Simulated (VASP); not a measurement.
# WS2 (l.pb) in VASP: single point with LDA

Aim: the single point of WS2 (l.pb) with LDA.

Everything below comes from runs of VASP 6.6.1. Logs are shortened: lines on timing, memory, paths and dates and some standing lists are left out, and cuts for length are marked.

### Step 1. The cell of the first run

The cell holds a slab with vacuum, 3 atoms: a = 3.126 Å, b = 3.126 Å, c = 24.768 Å, α = 90.00°, β = 90.00°, γ = 120.00°.

### Step 2. Single point, LDA

The input, INCAR:

```
SYSTEM = WS2
PREC = Accurate ; ENCUT = 400
EDIFF = 1E-6 ; ISMEAR = 0
SIGMA = 0.04 ; LREAL = .False.
LASPH = .True. ; NELM = 120
ALGO = Normal ; ISIF = 2
LWAVE = .False. ; LCHARG = .True.
LDIPOL = .True. ; IDIPOL = 3
DIPOL = 0.5 0.5 0.647 ; GGA = CA
LELF = .True. ; LVHAR = .True.
LVACPOTAV = .True. ; NBANDS = 20
GGA_COMPAT = .False. ; NELMDL = -8
```

The input, KPOINTS:

```
Automatic mesh
0
Gamma
  12 12 1
  0 0 0
```

The input, POSCAR:

```
WS2
1.0
    3.1258082960      0.0000000000      0.0000000000
   -1.5629041480      2.7070293917      0.0000000000
    0.0000000000      0.0000000000     24.7679581040
S W
2 1
Direct
    0.6666666667      0.3333333333      0.5833223310
    0.6666666667      0.3333333333      0.7109007913
    0.0000000000      1.0000000000      0.6480510334
```

Potentials or basis: VASP PAW LDA potentials, release 64 (S, W_sv).

The run is started by

```
$ cat potpaw_LDA.64/S/POTCAR potpaw_LDA.64/W_sv/POTCAR > POTCAR
$ mpirun -np 1 vasp_std > vasp.out
```

OUTCAR:

```text
SYSTEM = WS2
   PREC = Accurate
   ENCUT = 400
   EDIFF = 1E-6
   ISMEAR = 0
   LREAL = .False.
   LASPH = .True.
   NELM = 120
   ISIF = 2
   GGA = CA
   NELMDL = -8

 ion  position               nearest neighbor table
   1  0.667  0.333  0.583-   3 2.41   3 2.41   3 2.41
   2  0.667  0.333  0.711-   3 2.38   3 2.38   3 2.38
   3  0.000  0.000  0.648-   2 2.38   2 2.38   2 2.38   1 2.41   1 2.41   1 2.41

  LATTYP: Found a hexagonal cell.
 ALAT       =     3.1258082960
 C/A-ratio  =     7.9236970916

  Lattice vectors:

 A1 = (   3.1258082960,   0.0000000000,   0.0000000000)
 A2 = (  -1.5629041480,   2.7070293917,   0.0000000000)
 A3 = (   0.0000000000,   0.0000000000,  24.7679581040)

Analysis of symmetry for initial positions (statically):
=====================================================================
 Subroutine PRICEL returns:
 Original cell was already a primitive cell.

 Routine SETGRP: Setting up the symmetry group for a
 hexagonal supercell.

 Subroutine GETGRP returns: Found  6 space group operations
 (whereof  6 operations were pure point group operations)
 out of a pool of 24 trial point group operations.

The static configuration has the point symmetry C_3v.

Analysis of symmetry for dynamics (positions and initial velocities):
=====================================================================
 Subroutine PRICEL returns:
 Original cell was already a primitive cell.

 Routine SETGRP: Setting up the symmetry group for a
 hexagonal supercell.

 Subroutine GETGRP returns: Found  6 space group operations
 (whereof  6 operations were pure point group operations)
 out of a pool of 24 trial point group operations.

The dynamic configuration has the point symmetry C_3v.

 Subroutine INISYM returns: Found  6 space group operations
 (whereof  6 operations are pure point group operations),
 and found     1 'primitive' translations

----------------------------------------------------------------------------------------

                                     Primitive cell

  volume of cell :     209.5779

  direct lattice vectors                    reciprocal lattice vectors
     3.125808296  0.000000000  0.000000000     0.319917252  0.184704311  0.000000000
    -1.562904148  2.707029392  0.000000000     0.000000000  0.369408623  0.000000000
     0.000000000  0.000000000 24.767958104     0.000000000  0.000000000  0.040374745

  length of vectors
     3.125808296  3.125808296 24.767958104     0.369408623  0.369408623  0.040374745

  position of ions in fractional coordinates (direct lattice)
     0.666666667  0.333333333  0.583322331
     0.666666667  0.333333333  0.710900791
     0.000000000  0.000000000  0.648051033

  ion indices of the primitive-cell ions
   primitive index   ion index
                 1           1
                 2           2
                 3           3

----------------------------------------------------------------------------------------

 KPOINTS: Automatic mesh

Automatic generation of k-mesh.
 Grid dimensions read from file:
 generate k-points for:   12   12    1

 Generating k-lattice:

  Cartesian coordinates                     Fractional coordinates (reciprocal lattice)
     0.026659771  0.015392026  0.000000000     0.083333333 -0.000000000  0.000000000
     0.000000000  0.030784052  0.000000000     0.000000000  0.083333333  0.000000000
     0.000000000  0.000000000  0.040374745     0.000000000  0.000000000  1.000000000

  Length of vectors
     0.030784052  0.030784052  0.040374745

  Shift w.r.t. Gamma in fractional coordinates (k-lattice)
     0.000000000  0.000000000  0.000000000

 Subroutine IBZKPT returns following result:
 ===========================================

 Found     19 irreducible k-points:

 Following reciprocal coordinates:
            Coordinates               Weight
  0.000000  0.000000  0.000000      1.000000
  0.083333  0.000000  0.000000      6.000000
  0.166667  0.000000  0.000000      6.000000
  0.250000  0.000000  0.000000      6.000000
  0.333333  0.000000  0.000000      6.000000
  0.416667  0.000000  0.000000      6.000000
[... 11 lines left out ...]
  0.333333  0.250000  0.000000     12.000000
  0.333333  0.333333  0.000000      2.000000
   k-points           NKPTS =     19   k-points in BZ     NKDIM =     19   number of bands    NBANDS=     20
   number of dos      NEDOS =    301   number of ions     NIONS =      3
   total plane-waves  NPLWV =  64800
   dimension x,y,z NGX =    20 NGY =   20 NGZ =  162
   dimension x,y,z NGXF=    40 NGYF=   40 NGZF=  324
   ions per type =               2   1
   NGX,Y,Z   is equivalent  to a cutoff of  10.64, 10.64, 10.87 a.u.
   NGXF,Y,Z  is equivalent  to a cutoff of  21.27, 21.27, 21.75 a.u.
 SYSTEM =  WS2
   PREC   = accura    normal or accurate (medium, high low for compatibility)
   ISTART =      0    job   : 0-new  1-cont  2-samecut
   ICHARG =      2    charge: 1-file 2-atom 10-const
   ISPIN  =      1    spin polarized calculation?
   LNONCOLLINEAR =      F non collinear calculations
   LSORBIT =      F    spin-orbit coupling
   LASPH  =      T    aspherical Exc in radial PAW
   ENCUT  =  400.0 eV  29.40 Ry    5.42 a.u.   5.10  5.10 40.39*2*pi/ulx,y,z
   NELM   =    120;   NELMIN=  2; NELMDL= -8     # of ELM steps
   EDIFF  = 0.1E-05   stopping-criterion for ELM
   LREAL  =      F    real-space projection
   EDIFFG = 0.1E-04   stopping-criterion for IOM
   NSW    =      0    number of steps for IOM
   IBRION =     -1    ionic relax: 0-MD 1-quasi-New 2-CG
   NFREE  =      0    steps in history (QN), initial steepest desc. (CG)
   ISIF   =      2    stress and relaxation
   ISYM   =      2    0-nonsym 1-usesym 2-fastsym
   POTIM  = 0.5000    time-step for ionic-motion
   TEBEG  =    0.0;   TEEND  =   0.0 temperature during run
   PSTRESS=    0.0 pullay stress
   NELECT =      26.0000    total number of electrons
   NUPDOWN=      -1.0000    fix difference up-down
   EMIN   =  10.00;   EMAX   =-10.00  energy-range for DOS
   EFERMI =   0.00;   METHOD = LEGACY
   ISMEAR =     0;   SIGMA  =   0.04  broadening in eV -4-tet -1-fermi 0-gaus
   EFERMI_NEDOS =   21; number of points for ismear=-14 and -15
   IALGO  =     38    algorithm
   IMIX   =      4    mixing-type and parameters
     AMIX     =   0.40;   BMIX     =  1.00
     AMIX_MAG =   1.60;   BMIX_MAG =  1.00
  volume/ion in A,a.u.               =      69.86       471.43
  Fermi-wavevector in a.u.,A,eV,Ry     =   0.816490  1.542942  9.070400  0.666656
  Thomas-Fermi vector in A             =   1.926767
   LORBIT       =      0    0 simple, 1 ext, 2 COOP (PROOUT), +10 PAW based schemes
   GGA     = CA    functional components
   LHFCALC =     F    Hartree Fock is set to
   AEXX    =    0.0000 exact exchange contribution
   IVDW    =     0    specifies the selected vdW correction
   LEPSILON=     F    determine dielectric tensor
   LRPA    =     F    only Hartree local field effects (RPA)
 non-spin polarized calculation
 Gauss-broadening in eV      SIGMA  =   0.04
  energy-cutoff  :      400.00
  volume of cell :      209.58
 maximum number of plane-waves:      3835
   NGX = 11   NGY = 11   NGZ = 81

 dipolmoment           0.000000      0.000000     -0.001400 electrons x Angstroem

 number of electron      26.0000009 magnetization

 dipolmoment           0.000000      0.000000      0.001277 electrons x Angstroem

 Free energy of the ion-electron system (eV)
  ---------------------------------------------------
  ext. energy  EPLUGINS =         0.00000000
  ---------------------------------------------------
  free energy    TOTEN  =       -26.13657927 eV

  energy without entropy =      -26.13657927  energy(sigma->0) =      -26.13657927

 E-fermi :  -2.3003     XC(G=0):  -3.2490

 val. band max:       -2.7102712876   @ k =   0.3333   0.3333   0.0000
 cond. band min:      -0.7700458933   @ k =   0.1667   0.1667   0.0000
 fundamental gap:      1.9402253943
 Fermi energy:        -2.3003266889

 k-point     1 :       0.0000    0.0000    0.0000
  band No.  band energies     occupation
      1     -76.1869      2.00000
      2     -40.7408      2.00000
      3     -40.5131      2.00000
      4     -40.5131      2.00000
      5     -17.5497      2.00000
      6     -15.8886      2.00000
[... 12 lines left out ...]
     19       2.8123      0.00000
     20       3.1190      0.00000

 k-point     2 :       0.0833    0.0000    0.0000
  band No.  band energies     occupation
      1     -76.1854      2.00000
      2     -40.7357      2.00000
      3     -40.5413      2.00000
      4     -40.5196      2.00000
      5     -17.4261      2.00000
      6     -15.8418      2.00000
[... 12 lines left out ...]
     19       2.9562      0.00000
     20       3.4176      0.00000

 k-point     3 :       0.1667    0.0000    0.0000
  band No.  band energies     occupation
      1     -76.1813      2.00000
      2     -40.7217      2.00000
      3     -40.6178      2.00000
      4     -40.5373      2.00000
      5     -17.0736      2.00000
      6     -15.7086      2.00000
[... 12 lines left out ...]
     19       3.3685      0.00000
     20       3.9086      0.00000

 k-point     4 :       0.2500    0.0000    0.0000
  band No.  band energies     occupation
      1     -76.1757      2.00000
      2     -40.7208      2.00000
      3     -40.7025      2.00000
      4     -40.5615      2.00000
      5     -16.5477      2.00000
      6     -15.5117      2.00000
[... 12 lines left out ...]
     19       3.9852      0.00000
     20       4.5726      0.00000

 k-point     5 :       0.3333    0.0000    0.0000
  band No.  band energies     occupation
      1     -76.1700      2.00000
      2     -40.8220      2.00000
      3     -40.6834      2.00000
      4     -40.5855      2.00000
      5     -15.9479      2.00000
      6     -15.2926      2.00000
[... 12 lines left out ...]
     19       4.5615      0.00000
     20       4.7867      0.00000

 k-point     6 :       0.4167    0.0000    0.0000
  band No.  band energies     occupation
      1     -76.1659      2.00000
      2     -40.8950      2.00000
      3     -40.6693      2.00000
      4     -40.6031      2.00000
      5     -15.4378      2.00000
      6     -15.1106      2.00000
[... 12 lines left out ...]
     19       4.7736      0.00000
     20       4.9774      0.00000

 k-point     7 :       0.5000    0.0000    0.0000
  band No.  band energies     occupation
      1     -76.1644      2.00000
      2     -40.9215      2.00000
      3     -40.6641      2.00000
      4     -40.6095      2.00000
      5     -15.2336      2.00000
      6     -15.0330      2.00000
[... 12 lines left out ...]
     19       4.8895      0.00000
     20       5.1929      0.00000
[... 162 lines left out ...]
 k-point    15 :       0.3333    0.1667    0.0000
  band No.  band energies     occupation
      1     -76.1644      2.00000
      2     -40.8706      2.00000
      3     -40.6642      2.00000
      4     -40.6626      2.00000
      5     -15.2570      2.00000
      6     -15.0145      2.00000
[... 12 lines left out ...]
     19       5.6103      0.00000
     20       5.8074      0.00000

 k-point    16 :       0.4167    0.1667    0.0000
  band No.  band energies     occupation
      1     -76.1631      2.00000
      2     -40.8882      2.00000
      3     -40.6738      2.00000
      4     -40.6597      2.00000
      5     -15.0835      2.00000
      6     -14.9329      2.00000
[... 12 lines left out ...]
     19       6.0185      0.00000
     20       6.4854      0.00000

 k-point    17 :       0.2500    0.2500    0.0000
  band No.  band energies     occupation
      1     -76.1644      2.00000
      2     -40.8464      2.00000
      3     -40.6877      2.00000
      4     -40.6642      2.00000
      5     -15.2649      2.00000
      6     -15.0079      2.00000
[... 12 lines left out ...]
     19       5.4387      0.00000
     20       5.8382      0.00000

 k-point    18 :       0.3333    0.2500    0.0000
  band No.  band energies     occupation
      1     -76.1623      2.00000
      2     -40.8511      2.00000
      3     -40.7289      2.00000
      4     -40.6571      2.00000
      5     -15.0001      2.00000
      6     -14.8679      2.00000
[... 12 lines left out ...]
     19       5.1582      0.00000
     20       6.4114      0.00000

 k-point    19 :       0.3333    0.3333    0.0000
  band No.  band energies     occupation
      1     -76.1616      2.00000
      2     -40.8179      2.00000
      3     -40.7793      2.00000
      4     -40.6545      2.00000
      5     -14.9177      2.00000
      6     -14.7953      2.00000
[... 12 lines left out ...]
     19       4.5487      0.00000
     20       6.5721      0.00000

------------------------ aborting loop because EDIFF is reached ----------------------------------------

  FORCE on cell =-STRESS in cart. coord.  units (eV):
  Direction    XX          YY          ZZ          XY          YZ          ZX
  --------------------------------------------------------------------------------------
  -------------------------------------------------------------------------------------
  Total       -0.3216005     -0.3216005     -1.1190103      0.0000000      0.0000000      0.0000000
  in kB       -2.4585651     -2.4585651     -8.5545894      0.0000000      0.0000000      0.0000000
  external PRESSURE =      -4.4905732 kB  Pullay stress =       0.0000000 kB

 VOLUME and BASIS-vectors are now :
 -----------------------------------------------------------------------------
  energy-cutoff  :      400.00
  volume of cell :      209.58
      direct lattice vectors                 reciprocal lattice vectors
     3.125808296  0.000000000  0.000000000     0.319917252  0.184704311  0.000000000
    -1.562904148  2.707029392  0.000000000     0.000000000  0.369408623  0.000000000
     0.000000000  0.000000000 24.767958104     0.000000000  0.000000000  0.040374745

 POSITION                                       TOTAL-FORCE (eV/Angst)
 -----------------------------------------------------------------------------------
      1.56290      0.90234     14.44770         0.000000     -0.000000      0.722711
      1.56290      0.90234     17.60756         0.000000      0.000000      0.041729
      0.00000      0.00000     16.05090        -0.000000      0.000000     -0.764440
 -----------------------------------------------------------------------------------
    total drift:                                0.000000     -0.000000     -0.000246

  FREE ENERGIE OF THE ION-ELECTRON SYSTEM (eV)
  ---------------------------------------------------
  free  energy   TOTEN  =       -26.1365792722 eV

  energy  without entropy=      -26.1365792722  energy(sigma->0) =      -26.13657927

 vacuum level on the upper side and lower side of the slab         3.209         3.181
```

Wall time 70 s (1 thread of Intel Xeon Platinum 8488C (Sapphire Rapids), shared host); peak memory 0.21 GiB.

What came out:

- Free energy: -26.1366 eV
- Largest force: 0.764 eV/Å
- Band gap on the k mesh: 1.94 eV, indirect (least direct gap 2.05 eV)

Forces in eV/Å, atoms in the order of the input:
```
S    0.000  0.000  0.723
S    0.000  0.000  0.042
W    0.000  0.000 -0.764
```

Caveat: spin-orbit coupling is left out, which moves the levels of the heavy elements.
